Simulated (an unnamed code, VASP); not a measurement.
One calculation of HfTeSe5, two programs

```
Hf Te Se
1.0
     4.83080    0.00000    0.00000
     0.00000    4.83080    0.00000
     0.00000    0.00000    7.19767
Hf Te Se
1 1 5
Direct
  0.00000 0.00000 0.00000
  0.50000 0.50000 0.50000
  0.00000 0.00000 0.50000
  0.00000 0.50000 0.17821
  0.00000 0.50000 0.82179
  0.50000 0.00000 0.82179
  0.50000 0.00000 0.17821
```

Change from the starting cell: species swapped into the Li5SbS type (P4/mmm, No. 123).

Alike in both runs: functional PBE; k mesh 3 × 3 × 2; occupations gaussian, width 0.15 eV; no spin polarisation.

The unnamed code relaxed the structure, and its values are those at the end. VASP's run is a single point on that final structure, the one shown.

```csv
,VASP,unnamed code
version,VASP 6.6.1,unnamed code
potentials or method,"VASP PAW PBE potentials, release 64 (Hf_pv, Te, Se)","scalar-relativistic, plane waves, PAW"
plane-wave cutoff (eV),500,420
valence electrons in the cell,46,122
```

The unnamed code gave:

* gap on the k mesh at the Fermi level (eV): none
* pressure (GPa): 0.0
* rms of the force components (eV/Å): 0.007

Task: Which values does VASP return?

Result: gap on the k mesh at the Fermi level (eV): none; pressure (GPa): -0.2; rms of the force components (eV/Å): 0.015.

A gap of «none» marks a metal or a gap that the smearing closes. VASP's potentials hold 46 valence electrons a cell and the unnamed code's 122, so a difference there can come from the potentials and not from the codes.

The k mesh is coarse, so the values compare programs but aren't converged. Spin-orbit coupling is off throughout.

Cost of the runs:

|  | unnamed code | VASP |
| --- | --- | --- |
| wall time | 46 s | not given |
| run on | 1 thread | 1 core |
| processor | Intel Xeon Platinum 8259CL (Skylake/Cascade Lake) | Intel Xeon Platinum 8259CL (Skylake/Cascade Lake) |
| launch command | `dft run input.yaml --threads 1 --pin off --max-ram 2560MiB --backend cpu --events-out ev --progress --plain --runs-dir out` | `mpirun -np 1 vasp_std > vasp.out` |

Each time is that of a single run on a host shared with other jobs, which can slow it. The unnamed code's time covers its whole relaxation, of 7 steps. The unnamed code was a development build. These times show the scale of the cost.
